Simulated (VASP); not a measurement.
# Si2W (Immm) in VASP: a series of runs, part 3 of 3

VASP 6.6.1. The steps go on from the part before.

## Step 4: Single point, PBE (uniaxial strain along a: -1.5 %)

INCAR

```
SYSTEM = Si2W
ALGO     = Normal         ! electronic algorithm
EDIFF    = 1E-6           ! SCF threshold, eV
ENCUT    = 520            ! plane-wave cutoff, eV
GGA      = PE             ! functional
ISIF     = 2              ! what is computed and relaxed
ISMEAR   = 0              ! smearing method
LASPH    = .True.         ! aspherical terms in the spheres
LCHARG   = .True.         ! write CHGCAR
LELF     = .True.         ! ELF
LREAL    = .False.        ! projectors in reciprocal space
LVHAR    = .True.       
LWAVE    = .False.        ! write WAVECAR
NBANDS   = 31             ! bands
NELM     = 60             ! most SCF steps
PREC     = Accurate       ! precision mode
SIGMA    = 0.1            ! smearing width, eV
```

KPOINTS

```
k-points
0
Gamma
  12 12 6
  0 0 0
```

POSCAR

```
Si2W
1.0
    3.1805603846      0.0000000000      0.0000000000
    0.0000000000      3.2411040468      0.0000000000
    0.0000000000      0.0000000000      7.8963284239
Si W
4 2
Direct
    0.0000000000      0.0000000000      0.3345744057
    0.5000000000      0.5000000000      0.1654255943
    0.5000000000      0.5000000000      0.8345744057
    0.0000000000      0.0000000000      0.6654255943
    0.0000000000      0.0000000000      0.0000000000
    0.5000000000      0.5000000000      0.5000000000
```

Potentials or basis: VASP PAW PBE potentials, release 64 (Si, W_sv).

Run with:

```console
> cat potpaw_PBE.64/Si/POTCAR potpaw_PBE.64/W_sv/POTCAR > POTCAR
> mpirun -np 1 vasp_std > vasp.out
```

OUTCAR:

```text
SYSTEM = Si2W
   EDIFF = 1E-6
   ENCUT = 520
   GGA = PE
   ISIF = 2
   ISMEAR = 0
   LASPH = .True.
   LREAL = .False.
   NELM = 60
   PREC = Accurate

 ion  position               nearest neighbor table
   1  0.000  0.000  0.335-   4 2.61   6 2.62   6 2.62   6 2.62   6 2.62   2 2.63   2 2.63   2 2.63
                             2 2.63   5 2.64
   2  0.500  0.500  0.165-   3 2.61   5 2.62   5 2.62   5 2.62   5 2.62   1 2.63   1 2.63   1 2.63
                             1 2.63   6 2.64
   3  0.500  0.500  0.835-   2 2.61   5 2.62   5 2.62   5 2.62   5 2.62   4 2.63   4 2.63   4 2.63
                             4 2.63   6 2.64
   4  0.000  0.000  0.665-   1 2.61   6 2.62   6 2.62   6 2.62   6 2.62   3 2.63   3 2.63   3 2.63
                             3 2.63   5 2.64
   5  0.000  0.000  0.000-   2 2.62   3 2.62   2 2.62   3 2.62   2 2.62   3 2.62   2 2.62   3 2.62
                             1 2.64   4 2.64
   6  0.500  0.500  0.500-   1 2.62   4 2.62   1 2.62   4 2.62   1 2.62   4 2.62   1 2.62   4 2.62
                             3 2.64   2 2.64

  LATTYP: Found a simple orthorhombic cell.
 ALAT       =     3.1805603846
 B/A-ratio  =     1.0190355330
 C/A-ratio  =     2.4826846433

  Lattice vectors:

 A1 = (   3.1805603846,   0.0000000000,   0.0000000000)
 A2 = (   0.0000000000,   3.2411040468,   0.0000000000)
 A3 = (   0.0000000000,   0.0000000000,   7.8963284239)

Analysis of symmetry for initial positions (statically):
=====================================================================
 Subroutine PRICEL returns following result:

  LATTYP: Found a body centered orthorhombic cell.
 ALAT       =     3.1805603846
 B/A-ratio  =     1.0190355330
 C/A-ratio  =     2.4826846433

  Lattice vectors:

 A1 = (  -1.5902801923,   1.6205520234,   3.9481642120)
 A2 = (   1.5902801923,  -1.6205520234,   3.9481642119)
 A3 = (   1.5902801923,   1.6205520234,  -3.9481642120)

   2 primitive cells build up your supercell.

 Routine SETGRP: Setting up the symmetry group for a
 simple orthorhombic supercell.

 Subroutine GETGRP returns: Found  8 space group operations
 (whereof  8 operations were pure point group operations)
 out of a pool of  8 trial point group operations.

The static configuration has the point symmetry D_2h.

Analysis of symmetry for dynamics (positions and initial velocities):
=====================================================================
 Subroutine PRICEL returns following result:

  LATTYP: Found a body centered orthorhombic cell.
 ALAT       =     3.1805603846
 B/A-ratio  =     1.0190355330
 C/A-ratio  =     2.4826846433

  Lattice vectors:

 A1 = (  -1.5902801923,   1.6205520234,   3.9481642120)
 A2 = (   1.5902801923,  -1.6205520234,   3.9481642119)
 A3 = (   1.5902801923,   1.6205520234,  -3.9481642120)

   2 primitive cells build up your supercell.

 Routine SETGRP: Setting up the symmetry group for a
 simple orthorhombic supercell.

 Subroutine GETGRP returns: Found  8 space group operations
 (whereof  8 operations were pure point group operations)
 out of a pool of  8 trial point group operations.
[... 54 lines left out ...]
 ===========================================

 Found    196 irreducible k-points:

 Following reciprocal coordinates:
            Coordinates               Weight
  0.000000  0.000000  0.000000      1.000000
  0.083333  0.000000  0.000000      2.000000
  0.166667  0.000000  0.000000      2.000000
  0.250000  0.000000  0.000000      2.000000
  0.333333  0.000000  0.000000      2.000000
  0.416667  0.000000  0.000000      2.000000
[... 16 lines left out ...]
  0.083333  0.250000  0.000000      4.000000
  0.166667  0.250000  0.000000      4.000000
 [... further k-points ...]
   k-points           NKPTS =    196   k-points in BZ     NKDIM =    196   number of bands    NBANDS=     31
   number of dos      NEDOS =    301   number of ions     NIONS =      6
   total plane-waves  NPLWV =  34560
   dimension x,y,z NGX =    24 NGY =   24 NGZ =   60
   dimension x,y,z NGXF=    48 NGYF=   48 NGZF=  120
   ions per type =               4   2
   NGX,Y,Z   is equivalent  to a cutoff of  12.54, 12.31, 12.63 a.u.
   NGXF,Y,Z  is equivalent  to a cutoff of  25.09, 24.62, 25.26 a.u.
 SYSTEM =  Si2W
   PREC   = accura    normal or accurate (medium, high low for compatibility)
   ISTART =      0    job   : 0-new  1-cont  2-samecut
   ICHARG =      2    charge: 1-file 2-atom 10-const
   ISPIN  =      1    spin polarized calculation?
   LNONCOLLINEAR =      F non collinear calculations
   LSORBIT =      F    spin-orbit coupling
   LASPH  =      T    aspherical Exc in radial PAW
   ENCUT  =  520.0 eV  38.22 Ry    6.18 a.u.   5.91  6.03 14.68*2*pi/ulx,y,z
   NELM   =     60;   NELMIN=  2; NELMDL= -5     # of ELM steps
   EDIFF  = 0.1E-05   stopping-criterion for ELM
   LREAL  =      F    real-space projection
   EDIFFG = 0.1E-04   stopping-criterion for IOM
   NSW    =      0    number of steps for IOM
   IBRION =     -1    ionic relax: 0-MD 1-quasi-New 2-CG
   NFREE  =      0    steps in history (QN), initial steepest desc. (CG)
   ISIF   =      2    stress and relaxation
   ISYM   =      2    0-nonsym 1-usesym 2-fastsym
   POTIM  = 0.5000    time-step for ionic-motion
   TEBEG  =    0.0;   TEEND  =   0.0 temperature during run
   PSTRESS=    0.0 pullay stress
   NELECT =      44.0000    total number of electrons
   NUPDOWN=      -1.0000    fix difference up-down
   EMIN   =  10.00;   EMAX   =-10.00  energy-range for DOS
   EFERMI =   0.00;   METHOD = LEGACY
   ISMEAR =     0;   SIGMA  =   0.10  broadening in eV -4-tet -1-fermi 0-gaus
   EFERMI_NEDOS =   21; number of points for ismear=-14 and -15
   IALGO  =     38    algorithm
   IMIX   =      4    mixing-type and parameters
     AMIX     =   0.40;   BMIX     =  1.00
     AMIX_MAG =   1.60;   BMIX_MAG =  1.00
  volume/ion in A,a.u.               =      13.57        91.55
  Fermi-wavevector in a.u.,A,eV,Ry     =   1.333578  2.520097 24.197016  1.778431
  Thomas-Fermi vector in A             =   2.462426
   LORBIT       =      0    0 simple, 1 ext, 2 COOP (PROOUT), +10 PAW based schemes
   GGA     = PE    functional components
   LHFCALC =     F    Hartree Fock is set to
   AEXX    =    0.0000 exact exchange contribution
   IVDW    =     0    specifies the selected vdW correction
   LEPSILON=     F    determine dielectric tensor
   LRPA    =     F    only Hartree local field effects (RPA)
 non-spin polarized calculation
 Gauss-broadening in eV      SIGMA  =   0.10
  energy-cutoff  :      520.00
  volume of cell :       81.40
 maximum number of plane-waves:      2226
 NGX is ok and might be reduce to    24

 number of electron      43.9999999 magnetization

 Free energy of the ion-electron system (eV)
  ---------------------------------------------------
  ext. energy  EPLUGINS =         0.00000000
  ---------------------------------------------------
  free energy    TOTEN  =       -49.60646509 eV

  energy without entropy =      -49.60368013  energy(sigma->0) =      -49.60507261

 E-fermi :  11.9344     XC(G=0): -12.4987

 val. band max:       11.9343033654   @ k =   0.0833   0.0833   0.1667
 cond. band min:      11.9566906424   @ k =   0.0000   0.1667   0.1667
 fundamental gap:      0.0223872771
 Fermi energy:        11.9343549206

 k-point     1 :       0.0000    0.0000    0.0000
  band No.  band energies     occupation
      1     -61.9959      2.00000
      2     -61.9958      2.00000
      3     -26.2713      2.00000
      4     -26.2554      2.00000
      5     -26.2541      2.00000
      6     -26.2530      2.00000
[... 805 lines left out ...]
     30      16.7088      0.00000
     31      16.8631      0.00000

 [... further k-points ...]

------------------------ aborting loop because EDIFF is reached ----------------------------------------

  FORCE on cell =-STRESS in cart. coord.  units (eV):
  Direction    XX          YY          ZZ          XY          YZ          ZX
  --------------------------------------------------------------------------------------
  -------------------------------------------------------------------------------------
  Total        2.8990423      0.0597154     -0.3406463     -0.0000000      0.0000000      0.0000000
  in kB       57.0615168      1.1753715     -6.7049023     -0.0000000      0.0000000      0.0000000
  external PRESSURE =      17.1773287 kB  Pullay stress =       0.0000000 kB

 VOLUME and BASIS-vectors are now :
 -----------------------------------------------------------------------------
  energy-cutoff  :      520.00
  volume of cell :       81.40
      direct lattice vectors                 reciprocal lattice vectors
     3.180560385  0.000000000  0.000000000     0.314410003  0.000000000  0.000000000
     0.000000000  3.241104047  0.000000000     0.000000000  0.308536840  0.000000000
     0.000000000  0.000000000  7.896328424     0.000000000  0.000000000  0.126641136

 POSITION                                       TOTAL-FORCE (eV/Angst)
 -----------------------------------------------------------------------------------
      0.00000      0.00000      2.64191         0.000000     -0.000000     -0.028740
      1.59028      1.62055      1.30625         0.000000     -0.000000      0.028740
      1.59028      1.62055      6.59007        -0.000000     -0.000000     -0.028740
      0.00000      0.00000      5.25442        -0.000000      0.000000      0.028740
      0.00000      0.00000      0.00000        -0.000000     -0.000000      0.000000
      1.59028      1.62055      3.94816         0.000000      0.000000      0.000000
 -----------------------------------------------------------------------------------
    total drift:                                0.000000      0.000000     -0.000000

  FREE ENERGIE OF THE ION-ELECTRON SYSTEM (eV)
  ---------------------------------------------------
  free  energy   TOTEN  =       -49.6064650894 eV

  energy  without entropy=      -49.6036801256  energy(sigma->0) =      -49.60507261
```

Run time: 2.6 min. Hardware: 1 thread of Intel Xeon 6975P-C (Granite Rapids), shared host; peak memory 0.47 GiB.

Results:

| Property | Result |
| --- | --- |
| Free energy | -49.6065 eV |
| Pressure | 1.7 GPa |
| Largest force | 0.029 eV/Å |
| Band gap on the k mesh | zero (bands 22 and 23 overlap by 1.11 eV) |

Forces in eV/Å, atoms in the order of the input:
```
Si   0.000  0.000 -0.029
Si   0.000  0.000  0.029
Si   0.000  0.000 -0.029
Si   0.000  0.000  0.029
W    0.000  0.000  0.000
W    0.000  0.000  0.000
```

Caveat: the cell differs from its parent crystal (uniaxial strain along a: -1.5 %); the stress differs along the axes, from -1 to 6 GPa; spin-orbit coupling is left out, which moves the levels of the heavy elements.

## Step 5: Summary

```tsv
cell	gap on the mesh (eV)	pressure (GPa)	largest force (eV/Å)
a = 3.132, b = 3.253, c = 7.926 Å, 6 atoms, atomic positions A	none	3.5	0.02
a = 3.181, b = 3.242, c = 7.885 Å, 6 atoms, atomic positions A	none	2.0	-
a = 3.181, b = 3.241, c = 7.896 Å, 6 atoms, atomic positions B	none	1.7	0.03
```

Alike in all rows: task single point; level PBE; potentials or basis VASP PAW PBE potentials, release 64 (Si, W_sv); no spin polarisation; k mesh 12 × 12 × 6; cutoff (eV) 520; smearing gaussian 0.1 eV.

Caveats: spin-orbit coupling is left out, which moves the levels of the heavy elements; the stress differs along the axes, from -1 to 12 GPa (at least some runs); the stress differs along the axes, from 0 to 6 GPa (at least some runs); the stress differs along the axes, from -1 to 6 GPa (at least some runs).

Absolute energies hang on the potentials; compare differences alone.

The gap in the log of VASP goes by the Fermi energy; the results here count the filled bands.